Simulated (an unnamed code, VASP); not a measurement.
## Si3Sb in VASP and in the unnamed code

```
Si Sb
1.0
    -2.01264    2.01264    4.49577
     2.01264   -2.01264    4.49577
     2.01264    2.01264   -4.49577
Si Sb
3 1
Direct
  0.50000 0.50000 0.00000
  0.25000 0.75000 0.50000
  0.75000 0.25000 0.50000
  0.00000 0.00000 0.00000
```

Alike in both runs: task single point; functional PBE; k mesh 6 × 6 × 6; occupations gaussian, width 0.1 eV; no spin polarisation.

|  | VASP | unnamed code |
| --- | --- | --- |
| version | VASP 6.6.1 | unnamed code |
| potentials or method | VASP PAW PBE potentials, release 64 (Si, Sb) | scalar-relativistic, plane waves, PAW |
| plane-wave cutoff (eV) | 520 | 420 |
| valence electrons in the cell | 17 | 27 |

|  | VASP | unnamed code | unnamed code less VASP |
| --- | --- | --- | --- |
| gap on the k mesh at the Fermi level (eV) | none | none | - |
| pressure (GPa) | 2.0 | 2.0 | -0.01 |
| traceless stress, the component that is largest in VASP (GPa) | 0.58 | 0.61 | +0.025 |

A gap of «none» marks a metal or a gap that the smearing closes. With one functional, cell and mesh, what is left measures potentials, basis and numerics. VASP's potentials hold 17 valence electrons a cell and the unnamed code's 27, so a difference there can come from the potentials and not from the codes.

The k mesh is coarse, so the values compare programs but aren't converged. Neither program's run includes spin-orbit coupling.

Time and hardware:

- unnamed code: 3 s of wall time on 1 thread of an AMD EPYC 7R43 (Zen 3), started by `dft run input.yaml --threads 1 --pin off --max-ram 2560MiB --backend cpu --events-out ev --progress --plain --runs-dir out`.

Each time is that of a single run on a host shared with other jobs, which can slow it. A time includes anything else that the run computed. The unnamed code was a development build.
